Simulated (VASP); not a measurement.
# NdTl2P3 (Pmm2) in VASP: single point with PBE

Aim: the single point of NdTl2P3 with PBE.

All numbers are computed with VASP 6.6.1; they aren't measurements. Logs are shortened: lines on timing, memory, paths and dates and some standing lists are left out, and cuts for length are marked.

### 1 The cell of the first run

The structure is orthorhombic, space group Pmm2 (No. 25). Conventional cell: a = 4.562 Å, b = 4.579 Å, c = 7.309 Å, α = 90.00°, β = 90.00°, γ = 90.00°. Nd (site symmetry mm2) has 3 P at 2.80 to 2.89 Å and 6 Tl at 3.38 to 3.58 Å within 3.7 Å. Tl (site symmetry mm2) has 10 P at 2.98 to 3.49 Å and 2 Nd at 3.38 Å and 2 Tl at 4.00 Å within 4.1 Å. Tl (site symmetry mm2) has 8 P at 3.01 to 3.88 Å and 4 Nd at 3.58 Å and 2 Tl at 4.00 Å within 4.1 Å. Within 3.1 Å of P (site symmetry mm2) lie 3 P at 2.20 to 2.37 Å and 2 Tl at 3.01 Å. Within 2.9 Å of P (site symmetry mm2) lie 1 P at 2.20 Å and 2 Nd at 2.80 Å. P (site symmetry mm2) has 2 P at 2.37 Å and 1 Nd at 2.89 Å and 2 Tl at 2.98 Å within 3.1 Å.

The cell was generated, and may not be a known phase.

### 2 Single point, PBE

File INCAR:

```
SYSTEM = NdTl2P3
PREC = Accurate
ENCUT = 500
EDIFF = 1E-6
ISMEAR = 0
SIGMA = 0.2
LREAL = .False.
LASPH = .True.
NELM = 200
ALGO = Normal
ISIF = 2
LWAVE = .False.
LCHARG = .False.
GGA = PE
NBANDS = 35
GGA_COMPAT = .False.
LMAXMIX = 6
```

File KPOINTS:

```
regular mesh
0
Gamma
  4 4 2
  0 0 0
```

File POSCAR:

```
NdTl2P3
1.0
    4.5619949519      0.0000000000      0.0000000000
    0.0000000000      4.5790962310      0.0000000000
    0.0000000000      0.0000000000      7.3085728156
Nd Tl P
1 2 3
Direct
    0.5000000000      0.5000000000      0.3292507174
    0.0000000000      0.5000000000      0.9883638594
    0.0000000000      0.0000000000      0.5392001936
    0.5000000000      0.0000000000      0.8083891890
    0.5000000000      0.0000000000      0.1094523296
    0.5000000000      0.5000000000      0.7253436910
```

Potentials or basis: VASP PAW PBE potentials, release 64 (Nd_3, Tl_d, P), 4f in core.

Run with:

```sh
> cat potpaw_PBE.64/Nd_3/POTCAR potpaw_PBE.64/Tl_d/POTCAR potpaw_PBE.64/P/POTCAR > POTCAR
> mpirun -np 1 vasp_std > vasp.out
```

OUTCAR:

```text
SYSTEM = NdTl2P3
   PREC = Accurate
   ENCUT = 500
   EDIFF = 1E-6
   ISMEAR = 0
   LREAL = .False.
   LASPH = .True.
   NELM = 200
   ISIF = 2
   GGA = PE

 ion  position               nearest neighbor table
   1  0.500  0.500  0.329-   5 2.80   5 2.80   6 2.89   2 3.38   2 3.38   3 3.58   3 3.58   3 3.58
                             3 3.58
   2  0.000  0.500  0.988-   6 2.98   6 2.98   5 3.35   5 3.35   5 3.35   5 3.35   1 3.38   1 3.38
                             4 3.49   4 3.49   4 3.49   4 3.49   3 4.00   3 4.00
   3  0.000  0.000  0.539-   4 3.01   4 3.01   6 3.51   6 3.51   6 3.51   6 3.51   1 3.58   1 3.58
                             1 3.58   1 3.58   2 4.00   2 4.00
   4  0.500  0.000  0.808-   5 2.20   6 2.37   6 2.37   3 3.01   3 3.01   2 3.49   2 3.49   2 3.49
                             2 3.49
   5  0.500  0.000  0.109-   4 2.20   1 2.80   1 2.80   2 3.35   2 3.35   2 3.35   2 3.35
   6  0.500  0.500  0.725-   4 2.37   4 2.37   1 2.89   2 2.98   2 2.98   3 3.51   3 3.51   3 3.51
                             3 3.51

  LATTYP: Found a simple orthorhombic cell.
 ALAT       =     4.5619949519
 B/A-ratio  =     1.0037486405
 C/A-ratio  =     1.6020563137

  Lattice vectors:

 A1 = (   4.5619949519,   0.0000000000,   0.0000000000)
 A2 = (   0.0000000000,   4.5790962310,   0.0000000000)
 A3 = (   0.0000000000,   0.0000000000,   7.3085728156)

Analysis of symmetry for initial positions (statically):
=====================================================================
 Subroutine PRICEL returns:
 Original cell was already a primitive cell.

 Routine SETGRP: Setting up the symmetry group for a
 simple orthorhombic supercell.

 Subroutine GETGRP returns: Found  4 space group operations
 (whereof  4 operations were pure point group operations)
 out of a pool of  8 trial point group operations.

The static configuration has the point symmetry C_2v.

Analysis of symmetry for dynamics (positions and initial velocities):
=====================================================================
 Subroutine PRICEL returns:
 Original cell was already a primitive cell.

 Routine SETGRP: Setting up the symmetry group for a
 simple orthorhombic supercell.

 Subroutine GETGRP returns: Found  4 space group operations
 (whereof  4 operations were pure point group operations)
 out of a pool of  8 trial point group operations.

The dynamic configuration has the point symmetry C_2v.

 Subroutine INISYM returns: Found  4 space group operations
 (whereof  4 operations are pure point group operations),
 and found     1 'primitive' translations

----------------------------------------------------------------------------------------

                                     Primitive cell

  volume of cell :     152.6747

  direct lattice vectors                    reciprocal lattice vectors
     4.561994952  0.000000000  0.000000000     0.219202347  0.000000000  0.000000000
     0.000000000  4.579096231  0.000000000     0.000000000  0.218383705  0.000000000
     0.000000000  0.000000000  7.308572816     0.000000000  0.000000000  0.136825619

  length of vectors
     4.561994952  4.579096231  7.308572816     0.219202347  0.218383705  0.136825619

  position of ions in fractional coordinates (direct lattice)
     0.500000000  0.500000000  0.329250717
     0.000000000  0.500000000  0.988363859
     0.000000000  0.000000000  0.539200194
     0.500000000  0.000000000  0.808389189
     0.500000000  0.000000000  0.109452330
     0.500000000  0.500000000  0.725343691

  ion indices of the primitive-cell ions
   primitive index   ion index
                 1           1
                 2           2
                 3           3
                 4           4
                 5           5
                 6           6

----------------------------------------------------------------------------------------

 KPOINTS: regular mesh

Automatic generation of k-mesh.
 Grid dimensions read from file:
 generate k-points for:    4    4    2

 Generating k-lattice:

  Cartesian coordinates                     Fractional coordinates (reciprocal lattice)
     0.054800587  0.000000000  0.000000000     0.250000000  0.000000000  0.000000000
     0.000000000  0.054595926  0.000000000     0.000000000  0.250000000  0.000000000
     0.000000000  0.000000000  0.068412810     0.000000000  0.000000000  0.500000000

  Length of vectors
     0.054800587  0.054595926  0.068412810

  Shift w.r.t. Gamma in fractional coordinates (k-lattice)
     0.000000000  0.000000000  0.000000000

 Subroutine IBZKPT returns following result:
 ===========================================

 Found     18 irreducible k-points:

 Following reciprocal coordinates:
            Coordinates               Weight
  0.000000  0.000000  0.000000      1.000000
  0.250000  0.000000  0.000000      2.000000
  0.500000  0.000000  0.000000      1.000000
  0.000000  0.250000  0.000000      2.000000
  0.250000  0.250000  0.000000      4.000000
  0.500000  0.250000  0.000000      2.000000
[... 10 lines left out ...]
  0.250000  0.500000  0.500000      2.000000
  0.500000  0.500000  0.500000      1.000000
   k-points           NKPTS =     18   k-points in BZ     NKDIM =     18   number of bands    NBANDS=     35
   number of dos      NEDOS =    301   number of ions     NIONS =      6
   total plane-waves  NPLWV =  69984
   dimension x,y,z NGX =    36 NGY =   36 NGZ =   54
   dimension x,y,z NGXF=    72 NGYF=   72 NGZF=  108
   ions per type =               1   2   3
   NGX,Y,Z   is equivalent  to a cutoff of  13.12, 13.07, 12.28 a.u.
   NGXF,Y,Z  is equivalent  to a cutoff of  26.24, 26.14, 24.57 a.u.
 SYSTEM =  NdTl2P3
   PREC   = accura    normal or accurate (medium, high low for compatibility)
   ISTART =      0    job   : 0-new  1-cont  2-samecut
   ICHARG =      2    charge: 1-file 2-atom 10-const
   ISPIN  =      1    spin polarized calculation?
   LNONCOLLINEAR =      F non collinear calculations
   LSORBIT =      F    spin-orbit coupling
   LASPH  =      T    aspherical Exc in radial PAW
   ENCUT  =  500.0 eV  36.75 Ry    6.06 a.u.   8.32  8.35 13.33*2*pi/ulx,y,z
   NELM   =    200;   NELMIN=  2; NELMDL= -5     # of ELM steps
   EDIFF  = 0.1E-05   stopping-criterion for ELM
   LREAL  =      F    real-space projection
   EDIFFG = 0.1E-04   stopping-criterion for IOM
   NSW    =      0    number of steps for IOM
   IBRION =     -1    ionic relax: 0-MD 1-quasi-New 2-CG
   NFREE  =      0    steps in history (QN), initial steepest desc. (CG)
   ISIF   =      2    stress and relaxation
   ISYM   =      2    0-nonsym 1-usesym 2-fastsym
   POTIM  = 0.5000    time-step for ionic-motion
   TEBEG  =    0.0;   TEEND  =   0.0 temperature during run
   PSTRESS=    0.0 pullay stress
   NELECT =      52.0000    total number of electrons
   NUPDOWN=      -1.0000    fix difference up-down
   EMIN   =  10.00;   EMAX   =-10.00  energy-range for DOS
   EFERMI =   0.00;   METHOD = LEGACY
   ISMEAR =     0;   SIGMA  =   0.20  broadening in eV -4-tet -1-fermi 0-gaus
   EFERMI_NEDOS =   21; number of points for ismear=-14 and -15
   IALGO  =     38    algorithm
   IMIX   =      4    mixing-type and parameters
     AMIX     =   0.40;   BMIX     =  1.00
     AMIX_MAG =   1.60;   BMIX_MAG =  1.00
  volume/ion in A,a.u.               =      25.45       171.72
  Fermi-wavevector in a.u.,A,eV,Ry     =   1.143283  2.160491 17.784106  1.307095
  Thomas-Fermi vector in A             =   2.279978
   LORBIT       =      0    0 simple, 1 ext, 2 COOP (PROOUT), +10 PAW based schemes
   GGA     = PE    functional components
   LHFCALC =     F    Hartree Fock is set to
   AEXX    =    0.0000 exact exchange contribution
   IVDW    =     0    specifies the selected vdW correction
   LEPSILON=     F    determine dielectric tensor
   LRPA    =     F    only Hartree local field effects (RPA)
 non-spin polarized calculation
 Gauss-broadening in eV      SIGMA  =   0.20
  energy-cutoff  :      500.00
  volume of cell :      152.67
 maximum number of plane-waves:      3914
 NGX is ok and might be reduce to    36
   NGX = 17   NGY = 17   NGZ = 27

 number of electron      52.0000003 magnetization

 Free energy of the ion-electron system (eV)
  ---------------------------------------------------
  ext. energy  EPLUGINS =         0.00000000
  ---------------------------------------------------
  free energy    TOTEN  =       -26.29340055 eV

  energy without entropy =      -26.24553437  energy(sigma->0) =      -26.26946746

 E-fermi :   5.6065     XC(G=0):  -9.8061

 val. band max:        5.5638570033   @ k =   0.0000   0.2500   0.0000
 cond. band min:       5.6156249892   @ k =   0.0000   0.0000   0.5000
 fundamental gap:      0.0517679860
 Fermi energy:         5.6065262497

 k-point     1 :       0.0000    0.0000    0.0000
  band No.  band energies     occupation
      1     -32.6327      2.00000
      2     -13.8258      2.00000
      3     -13.8170      2.00000
      4     -13.8139      2.00000
      5      -7.8732      2.00000
      6      -6.0760      2.00000
[... 27 lines left out ...]
     34       9.4230      0.00000
     35       9.8238      0.00000

 k-point     2 :       0.2500    0.0000    0.0000
  band No.  band energies     occupation
      1     -32.6315      2.00000
      2     -13.8637      2.00000
      3     -13.8144      2.00000
      4     -13.8086      2.00000
      5      -7.7753      2.00000
      6      -6.0814      2.00000
[... 27 lines left out ...]
     34       8.8561      0.00000
     35       9.7787      0.00000

 k-point     3 :       0.5000    0.0000    0.0000
  band No.  band energies     occupation
      1     -32.6303      2.00000
      2     -13.9010      2.00000
      3     -13.8118      2.00000
      4     -13.8034      2.00000
      5      -7.6791      2.00000
      6      -6.0618      2.00000
[... 27 lines left out ...]
     34       9.3653      0.00000
     35       9.5848      0.00000

 k-point     4 :       0.0000    0.2500    0.0000
  band No.  band energies     occupation
      1     -32.6312      2.00000
      2     -13.8828      2.00000
      3     -13.8227      2.00000
      4     -13.7988      2.00000
      5      -7.5158      2.00000
      6      -6.0854      2.00000
[... 27 lines left out ...]
     34       9.7371      0.00000
     35       9.9214      0.00000

 k-point     5 :       0.2500    0.2500    0.0000
  band No.  band energies     occupation
      1     -32.6300      2.00000
      2     -13.8791      2.00000
      3     -13.8592      2.00000
      4     -13.7943      2.00000
      5      -7.4582      2.00000
      6      -6.1186      2.00000
[... 410 lines left out ...]
 k-point    16 :       0.0000    0.5000    0.5000
  band No.  band energies     occupation
      1     -32.6297      2.00000
      2     -13.9423      2.00000
      3     -13.8196      2.00000
      4     -13.7903      2.00000
      5      -6.8813      2.00000
      6      -6.1898      2.00000
[... 27 lines left out ...]
     34       9.0781      0.00000
     35       9.0950      0.00000

 k-point    17 :       0.2500    0.5000    0.5000
  band No.  band energies     occupation
      1     -32.6286      2.00000
      2     -13.9370      2.00000
      3     -13.8550      2.00000
      4     -13.7864      2.00000
      5      -6.9639      2.00000
      6      -6.2780      2.00000
[... 27 lines left out ...]
     34       9.1993      0.00000
     35       9.2600      0.00000

 k-point    18 :       0.5000    0.5000    0.5000
  band No.  band energies     occupation
      1     -32.6275      2.00000
      2     -13.9317      2.00000
      3     -13.8898      2.00000
      4     -13.7826      2.00000
      5      -7.0287      2.00000
      6      -6.3647      2.00000
[... 27 lines left out ...]
     34       9.3549      0.00000
     35      10.3794      0.00000

------------------------ aborting loop because EDIFF is reached ----------------------------------------

  FORCE on cell =-STRESS in cart. coord.  units (eV):
  Direction    XX          YY          ZZ          XY          YZ          ZX
  --------------------------------------------------------------------------------------
  -------------------------------------------------------------------------------------
  Total        0.1813245      0.1576262     -0.2235810      0.0000000      0.0000000      0.0000000
  in kB        1.9028297      1.6541388     -2.3462715      0.0000000      0.0000000      0.0000000
  external PRESSURE =       0.4035657 kB  Pullay stress =       0.0000000 kB

 VOLUME and BASIS-vectors are now :
 -----------------------------------------------------------------------------
  energy-cutoff  :      500.00
  volume of cell :      152.67
      direct lattice vectors                 reciprocal lattice vectors
     4.561994952  0.000000000  0.000000000     0.219202347  0.000000000  0.000000000
     0.000000000  4.579096231  0.000000000     0.000000000  0.218383705  0.000000000
     0.000000000  0.000000000  7.308572816     0.000000000  0.000000000  0.136825619

 POSITION                                       TOTAL-FORCE (eV/Angst)
 -----------------------------------------------------------------------------------
      2.28100      2.28955      2.40635         0.000000      0.000000     -0.039955
      0.00000      2.28955      7.22353         0.000000      0.000000     -0.016485
      0.00000      0.00000      3.94078         0.000000      0.000000     -0.001522
      2.28100      0.00000      5.90817         0.000000      0.000000      0.055043
      2.28100      0.00000      0.79994         0.000000      0.000000     -0.038861
      2.28100      2.28955      5.30123         0.000000      0.000000      0.041779
 -----------------------------------------------------------------------------------
    total drift:                                0.000000      0.000000     -0.000284

  FREE ENERGIE OF THE ION-ELECTRON SYSTEM (eV)
  ---------------------------------------------------
  free  energy   TOTEN  =       -26.2934005527 eV

  energy  without entropy=      -26.2455343662  energy(sigma->0) =      -26.26946746
```

Wall time 57 s (1 thread of Intel Xeon Platinum 8488C (Sapphire Rapids), shared host); peak memory 0.29 GiB.

What came out:

```yaml
Free_energy: -26.2934 eV
Pressure: 0.0 GPa
Largest_force: 0.055 eV/Å
Band_gap_on_the_k_mesh: zero (bands 26 and 27 overlap by 1.31 eV)
```

Forces on the atoms (eV/Å):
```
Nd   0.000  0.000 -0.040
Tl   0.000  0.000 -0.016
Tl   0.000  0.000 -0.002
P    0.000  0.000  0.055
P    0.000  0.000 -0.039
P    0.000  0.000  0.042
```

Caveat: the k points lie up to 0.43 Å⁻¹ apart, too coarse for converged energies and pressures of a metal; spin-orbit coupling is left out, which moves the levels of the heavy elements; the 4f electrons are frozen in the core, so they carry no moment and show no levels. Spin polarisation is off, so any magnetic state and its effect on volume and gap are missing.

The gap in the log of VASP goes by the Fermi energy; the results here count the filled bands.